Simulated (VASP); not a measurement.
# Al27TeAs26 (a cell with a defect) in VASP: single point with PBE

Aim: the single point of Al27TeAs26 (a cell with a defect) with PBE.

All numbers are computed with VASP 6.6.1; they aren't measurements. Logs are shortened: lines on timing, memory, paths and dates and some standing lists are left out, and cuts for length are marked.

**1. The cell of the first run**

The cell holds a defect, 54 atoms: a = 12.008 Å, b = 12.008 Å, c = 12.008 Å, α = 60.00°, β = 60.00°, γ = 60.00°.

**2. Single point, PBE**

Input file INCAR:

```
SYSTEM = Al27TeAs26
ALGO = Normal
EDIFF = 1E-6
ENCUT = 400
GGA = PE
GGA_COMPAT = .False.
ISIF = 2
ISMEAR = -1
LASPH = .True.
LCHARG = .False.
LREAL = Auto
LWAVE = .False.
NBANDS = 142
NELECT = 216.0
NELM = 120
PREC = Accurate
SIGMA = 0.01
```

Input file KPOINTS:

```
k-points
0
Gamma
  3 3 3
  0 0 0
```

Input file POSCAR:

```
Al27TeAs26
1.0
    0.0000000000      8.4912000000      8.4912000000
    8.4912000000      0.0000000000      8.4912000000
    8.4912000000      8.4912000000      0.0000000000
Al Te As
27 1 26
Direct
   -0.0073041358     -0.0073041358     -0.0073041358
   -0.0073041358     -0.0073041358      0.3552457408
   -0.0004537741     -0.0004537741      0.6671204407
   -0.0073041358      0.3552457408     -0.0073041358
   -0.0017431404      0.3345021086      0.3345021086
   -0.0017431404      0.3345021086      0.6660722566
   -0.0004537741      0.6671204407     -0.0004537741
   -0.0017431404      0.6660722566      0.3345021086
   -0.0004537741      0.6671204407      0.6671204407
    0.3552457408     -0.0073041358     -0.0073041358
    0.3345021086     -0.0017431404      0.3345021086
    0.3345021086     -0.0017431404      0.6660722566
    0.3345021086      0.3345021086     -0.0017431404
    0.3333333333      0.3333333333      0.3333333333
    0.3345021086      0.3345021086      0.6660722566
    0.3345021086      0.6660722566     -0.0017431404
    0.3345021086      0.6660722566      0.3345021086
    0.3331863928      0.6667156468      0.6667156468
    0.6671204407     -0.0004537741     -0.0004537741
    0.6660722566     -0.0017431404      0.3345021086
    0.6671204407     -0.0004537741      0.6671204407
    0.6660722566      0.3345021086     -0.0017431404
    0.6660722566      0.3345021086      0.3345021086
    0.6667156468      0.3331863928      0.6667156468
    0.6671204407      0.6671204407     -0.0004537741
    0.6667156468      0.6667156468      0.3331863928
    0.6667156468      0.6667156468      0.6667156468
    0.0833333333      0.0833333333      0.0833333333
    0.0845932857      0.0845932857      0.4176459935
    0.0845932857      0.0845932857      0.7465007685
    0.0845932857      0.4176459935      0.0845932857
    0.0836700520      0.4165544271      0.4165544271
    0.0845932857      0.4176459935      0.7465007685
    0.0845932857      0.7465007685      0.0845932857
    0.0845932857      0.7465007685      0.4176459935
    0.0834273240      0.7499686698      0.7499686698
    0.4176459935      0.0845932857      0.0845932857
    0.4165544271      0.0836700520      0.4165544271
    0.4176459935      0.0845932857      0.7465007685
    0.4165544271      0.4165544271      0.0836700520
    0.4165544271      0.4165544271      0.4165544271
    0.4171981266      0.4171981266      0.7494685401
    0.4176459935      0.7465007685      0.0845932857
    0.4171981266      0.7494685401      0.4171981266
    0.4171981266      0.7494685401      0.7494685401
    0.7465007685      0.0845932857      0.0845932857
    0.7465007685      0.0845932857      0.4176459935
    0.7499686698      0.0834273240      0.7499686698
    0.7465007685      0.4176459935      0.0845932857
    0.7494685401      0.4171981266      0.4171981266
    0.7494685401      0.4171981266      0.7494685401
    0.7499686698      0.7499686698      0.0834273240
    0.7494685401      0.7494685401      0.4171981266
    0.7499686698      0.7499686698      0.7499686698
```

Potentials or basis: VASP PAW PBE potentials, release 64 (Al, Te, As).

Run with:

```console
cat potpaw_PBE.64/Al/POTCAR potpaw_PBE.64/Te/POTCAR potpaw_PBE.64/As/POTCAR > POTCAR
mpirun -np 1 vasp_std > vasp.out
```

OUTCAR:

```text
SYSTEM = Al27TeAs26
   EDIFF = 1E-6
   ENCUT = 400
   GGA = PE
   ISIF = 2
   ISMEAR = -1
   LASPH = .True.
   LREAL = Auto
   NELECT = 216.0
   NELM = 120
   PREC = Accurate

 ion  position               nearest neighbor table
   1  0.993  0.993  0.993-  30 2.42  34 2.42  46 2.42  28 2.67
   2  0.993  0.993  0.355-  29 2.42  35 2.42  47 2.42  28 2.67
   3  1.000  1.000  0.667-  29 2.45  30 2.45  36 2.45  48 2.45
   4  0.993  0.355  0.993-  31 2.42  33 2.42  49 2.42  28 2.67
   5  0.998  0.335  0.335-  50 2.44  32 2.45  31 2.45  29 2.45
   6  0.998  0.335  0.666-  51 2.44  32 2.45  30 2.45  33 2.45
[... 46 lines left out ...]
  53  0.749  0.749  0.417-   8 2.44  20 2.44  27 2.45  26 2.45
  54  0.750  0.750  0.750-   9 2.45  21 2.45  25 2.45  27 2.45

  LATTYP: Found a face centered cubic cell.
 ALAT       =    16.9824000000

  Lattice vectors:

 A1 = (   0.0000000000,   8.4912000000,   8.4912000000)
 A2 = (   8.4912000000,   0.0000000000,   8.4912000000)
 A3 = (   8.4912000000,   8.4912000000,   0.0000000000)

Analysis of symmetry for initial positions (statically):
=====================================================================
 Subroutine PRICEL returns:
 Original cell was already a primitive cell.

 Routine SETGRP: Setting up the symmetry group for a
 face centered cubic supercell.

 Subroutine GETGRP returns: Found 24 space group operations
 (whereof  6 operations were pure point group operations)
 out of a pool of 48 trial point group operations.

The static configuration has the point symmetry C_3v.
 The point group associated with its full space group is T_d .

Analysis of symmetry for dynamics (positions and initial velocities):
=====================================================================
 Subroutine PRICEL returns:
 Original cell was already a primitive cell.

 Routine SETGRP: Setting up the symmetry group for a
 face centered cubic supercell.

 Subroutine GETGRP returns: Found 24 space group operations
 (whereof  6 operations were pure point group operations)
 out of a pool of 48 trial point group operations.

The dynamic configuration has the point symmetry C_3v.
 The point group associated with its full space group is T_d .

 Subroutine INISYM returns: Found 24 space group operations
 (whereof  6 operations are pure point group operations),
 and found     1 'primitive' translations

----------------------------------------------------------------------------------------

                                     Primitive cell

  volume of cell :    1224.4391

  direct lattice vectors                    reciprocal lattice vectors
     0.000000000  8.491200000  8.491200000    -0.058884492  0.058884492  0.058884492
     8.491200000  0.000000000  8.491200000     0.058884492 -0.058884492  0.058884492
     8.491200000  8.491200000  0.000000000     0.058884492  0.058884492 -0.058884492

  length of vectors
    12.008370201 12.008370201 12.008370201     0.101990932  0.101990932  0.101990932

  position of ions in fractional coordinates (direct lattice)
     0.992695864  0.992695864  0.992695864
     0.992695864  0.992695864  0.355245741
     0.999546226  0.999546226  0.667120441
     0.992695864  0.355245741  0.992695864
     0.998256860  0.334502109  0.334502109
     0.998256860  0.334502109  0.666072257
[... 46 lines left out ...]
     0.749468540  0.749468540  0.417198127
     0.749968670  0.749968670  0.749968670

  ion indices of the primitive-cell ions
   primitive index   ion index
                 1           1
                 2           2
                 3           3
                 4           4
                 5           5
                 6           6
[... 46 lines left out ...]
                53          53
                54          54

----------------------------------------------------------------------------------------

 KPOINTS: k-points

Automatic generation of k-mesh.
 Grid dimensions read from file:
 generate k-points for:    3    3    3

 Generating k-lattice:

  Cartesian coordinates                     Fractional coordinates (reciprocal lattice)
    -0.019628164  0.019628164  0.019628164     0.333333333  0.000000000  0.000000000
     0.019628164 -0.019628164  0.019628164     0.000000000  0.333333333  0.000000000
     0.019628164  0.019628164 -0.019628164     0.000000000  0.000000000  0.333333333

  Length of vectors
     0.033996977  0.033996977  0.033996977

  Shift w.r.t. Gamma in fractional coordinates (k-lattice)
     0.000000000  0.000000000  0.000000000

 Subroutine IBZKPT returns following result:
 ===========================================

 Found      4 irreducible k-points:

 Following reciprocal coordinates:
            Coordinates               Weight
  0.000000  0.000000  0.000000      1.000000
  0.333333  0.000000  0.000000      8.000000
  0.333333  0.333333  0.000000      6.000000
 -0.333333  0.333333  0.000000     12.000000
   k-points           NKPTS =      4   k-points in BZ     NKDIM =      4   number of bands    NBANDS=    142
   number of dos      NEDOS =    301   number of ions     NIONS =     54
   total plane-waves  NPLWV = 512000
   dimension x,y,z NGX =    80 NGY =   80 NGZ =   80
   dimension x,y,z NGXF=   160 NGYF=  160 NGZF=  160
   ions per type =              27   1  26
   NGX,Y,Z   is equivalent  to a cutoff of  11.08, 11.08, 11.08 a.u.
   NGXF,Y,Z  is equivalent  to a cutoff of  22.15, 22.15, 22.15 a.u.
 SYSTEM =  Al27TeAs26
   PREC   = accura    normal or accurate (medium, high low for compatibility)
   ISTART =      0    job   : 0-new  1-cont  2-samecut
   ICHARG =      2    charge: 1-file 2-atom 10-const
   ISPIN  =      1    spin polarized calculation?
   LNONCOLLINEAR =      F non collinear calculations
   LSORBIT =      F    spin-orbit coupling
   LASPH  =      T    aspherical Exc in radial PAW
   ENCUT  =  400.0 eV  29.40 Ry    5.42 a.u.  19.58 19.58 19.58*2*pi/ulx,y,z
   NELM   =    120;   NELMIN=  2; NELMDL= -5     # of ELM steps
   EDIFF  = 0.1E-05   stopping-criterion for ELM
   LREAL  =      T    real-space projection
   EDIFFG = 0.1E-04   stopping-criterion for IOM
   NSW    =      0    number of steps for IOM
   IBRION =     -1    ionic relax: 0-MD 1-quasi-New 2-CG
   NFREE  =      0    steps in history (QN), initial steepest desc. (CG)
   ISIF   =      2    stress and relaxation
   ISYM   =      2    0-nonsym 1-usesym 2-fastsym
   POTIM  = 0.5000    time-step for ionic-motion
   TEBEG  =    0.0;   TEEND  =   0.0 temperature during run
   PSTRESS=    0.0 pullay stress
   NELECT =     216.0000    total number of electrons
   NUPDOWN=      -1.0000    fix difference up-down
   EMIN   =  10.00;   EMAX   =-10.00  energy-range for DOS
   EFERMI =   0.00;   METHOD = LEGACY
   ISMEAR =    -1;   SIGMA  =   0.01  broadening in eV -4-tet -1-fermi 0-gaus
   EFERMI_NEDOS =   21; number of points for ismear=-14 and -15
   IALGO  =     38    algorithm
   IMIX   =      4    mixing-type and parameters
     AMIX     =   0.40;   BMIX     =  1.00
     AMIX_MAG =   1.60;   BMIX_MAG =  1.00
  volume/ion in A,a.u.               =      22.67       153.02
  Fermi-wavevector in a.u.,A,eV,Ry     =   0.918150  1.735052 11.469706  0.843000
  Thomas-Fermi vector in A             =   2.043199
   LORBIT       =      0    0 simple, 1 ext, 2 COOP (PROOUT), +10 PAW based schemes
   GGA     = PE    functional components
   LHFCALC =     F    Hartree Fock is set to
   AEXX    =    0.0000 exact exchange contribution
   IVDW    =     0    specifies the selected vdW correction
   LEPSILON=     F    determine dielectric tensor
   LRPA    =     F    only Hartree local field effects (RPA)
 non-spin polarized calculation
  energy-cutoff  :      400.00
  volume of cell :     1224.44
 maximum number of plane-waves:     22283
 NGX is ok and might be reduce to    80

 number of electron     216.0000005 magnetization

 Free energy of the ion-electron system (eV)
  ---------------------------------------------------
  ext. energy  EPLUGINS =         0.00000000
  ---------------------------------------------------
  free energy    TOTEN  =      -255.83298000 eV

  energy without entropy =     -255.83298000  energy(sigma->0) =     -255.83298000

 E-fermi :   4.2465     XC(G=0):  -9.0488

 val. band max:        3.9844537096   @ k =   0.0000   0.0000   0.0000
 cond. band min:       5.4935705798   @ k =   0.3333   0.3333   0.0000
 fundamental gap:      1.5091168703
 Fermi energy:         4.2464998980

 k-point     1 :       0.0000    0.0000    0.0000
  band No.  band energies     occupation
      1      -7.9673      2.00000
      2      -7.4202      2.00000
      3      -6.9444      2.00000
      4      -6.9444      2.00000
      5      -6.9443      2.00000
      6      -6.9140      2.00000
[... 112 lines left out ...]
    119       6.3596      0.00000
    120       6.3611      0.00000

 k-point     2 :       0.3333    0.0000    0.0000
  band No.  band energies     occupation
      1      -7.8725      2.00000
      2      -7.5198      2.00000
      3      -7.2604      2.00000
      4      -7.0029      2.00000
      5      -7.0029      2.00000
      6      -6.9042      2.00000
[... 112 lines left out ...]
    119       6.7091      0.00000
    120       6.7776      0.00000

 k-point     3 :       0.3333    0.3333    0.0000
  band No.  band energies     occupation
      1      -7.8423      2.00000
      2      -7.4851      2.00000
      3      -7.2087      2.00000
      4      -7.1640      2.00000
      5      -7.1640      2.00000
      6      -7.1491      2.00000
[... 112 lines left out ...]
    119       6.8642      0.00000
    120       6.8701      0.00000

 k-point     4 :      -0.3333    0.3333    0.0000
  band No.  band energies     occupation
      1      -7.7794      2.00000
      2      -7.4980      2.00000
      3      -7.4377      2.00000
      4      -7.2199      2.00000
      5      -7.1207      2.00000
      6      -6.9273      2.00000
[... 112 lines left out ...]
    119       7.0925      0.00000
    120       7.1311      0.00000
 [bands above 120 left out]

------------------------ aborting loop because EDIFF is reached ----------------------------------------

  FORCE on cell =-STRESS in cart. coord.  units (eV):
  Direction    XX          YY          ZZ          XY          YZ          ZX
  --------------------------------------------------------------------------------------
  -------------------------------------------------------------------------------------
  Total       17.5812746     17.5812746     17.5812746     -0.0000000     -0.0000000     -0.0000000
  in kB       23.0050792     23.0050792     23.0050792     -0.0000000     -0.0000000     -0.0000000
  external PRESSURE =      23.0050792 kB  Pullay stress =       0.0000000 kB

 VOLUME and BASIS-vectors are now :
 -----------------------------------------------------------------------------
  energy-cutoff  :      400.00
  volume of cell :     1224.44
      direct lattice vectors                 reciprocal lattice vectors
     0.000000000  8.491200000  8.491200000    -0.058884492  0.058884492  0.058884492
     8.491200000  0.000000000  8.491200000     0.058884492 -0.058884492  0.058884492
     8.491200000  8.491200000  0.000000000     0.058884492  0.058884492 -0.058884492

 POSITION                                       TOTAL-FORCE (eV/Angst)
 -----------------------------------------------------------------------------------
     16.85836     16.85836     16.85836         0.004787      0.004787      0.004787
     11.44564     11.44564     16.85836        -0.004787     -0.004787      0.004787
     14.15200     14.15200     16.97469         0.000000      0.000000      0.002739
     11.44564     16.85836     11.44564        -0.004787      0.004787     -0.004787
      5.68065     11.31672     11.31672        -0.000121     -0.001119     -0.001119
      8.49608     14.13215     11.31672         0.001119      0.000121     -0.001119
[... 46 lines left out ...]
      9.90640      9.90640     12.72777         0.000000      0.000000      0.000459
     12.73627     12.73627     12.73627        -0.001693     -0.001693     -0.001693
 -----------------------------------------------------------------------------------
    total drift:                                0.000005      0.000005      0.000005

  FREE ENERGIE OF THE ION-ELECTRON SYSTEM (eV)
  ---------------------------------------------------
  free  energy   TOTEN  =      -255.8329800005 eV

  energy  without entropy=     -255.8329800005  energy(sigma->0) =     -255.83298000
```

It took 27 min on 1 thread of Intel Xeon 8259CL, shared host; peak memory 1.1 GiB.

What came out:

| Quantity | Value |
| --- | --- |
| Free energy | -255.8330 eV |
| Largest force | 0.008 eV/Å |

Forces in eV/Å, atoms in the order of the input:
```
Al   0.005  0.005  0.005
Al  -0.005 -0.005  0.005
Al   0.000  0.000  0.003
Al  -0.005  0.005 -0.005
Al   0.000 -0.001 -0.001
Al   0.001  0.000 -0.001
Al   0.000  0.003  0.000
Al   0.001 -0.001  0.000
Al  -0.003  0.000  0.000
Al   0.005 -0.005 -0.005
Al  -0.001  0.000 -0.001
Al   0.000  0.001 -0.001
Al  -0.001 -0.001  0.000
Al   0.000  0.000  0.000
Al   0.001  0.001  0.000
Al   0.000 -0.001  0.001
Al   0.001  0.000  0.001
Al   0.004 -0.004 -0.004
Al   0.003  0.000  0.000
Al  -0.001  0.001  0.000
Al   0.000 -0.003  0.000
Al  -0.001  0.000  0.001
Al   0.000  0.001  0.001
Al  -0.004  0.004 -0.004
Al   0.000  0.000 -0.003
Al  -0.004 -0.004  0.004
Al   0.004  0.004  0.004
Te   0.000  0.000  0.000
As   0.002  0.002  0.003
As  -0.002 -0.002  0.003
As   0.002  0.003  0.002
As  -0.003  0.003  0.003
As  -0.003 -0.002  0.002
As  -0.002  0.003 -0.002
As  -0.003  0.002 -0.002
As  -0.002  0.002  0.002
As   0.003  0.002  0.002
As   0.003 -0.003  0.003
As  -0.002 -0.003  0.002
As   0.003  0.003 -0.003
As  -0.003 -0.003 -0.003
As   0.000  0.000  0.000
As  -0.002  0.002 -0.003
As   0.000  0.000  0.000
As   0.000  0.000  0.000
As   0.003 -0.002 -0.002
As   0.002 -0.003 -0.002
As   0.002 -0.002  0.002
As   0.002 -0.002 -0.003
As   0.000  0.000  0.000
As   0.000  0.000  0.000
As   0.002  0.002 -0.002
As   0.000  0.000  0.000
As  -0.002 -0.002 -0.002
```

Caveat: the cell carries a net charge on a neutralising background, which shifts energy and pressure; the cell is charged against a uniform background, so pressure and absolute levels hang on convention; spin-orbit coupling is left out, which moves the levels of the heavy elements.
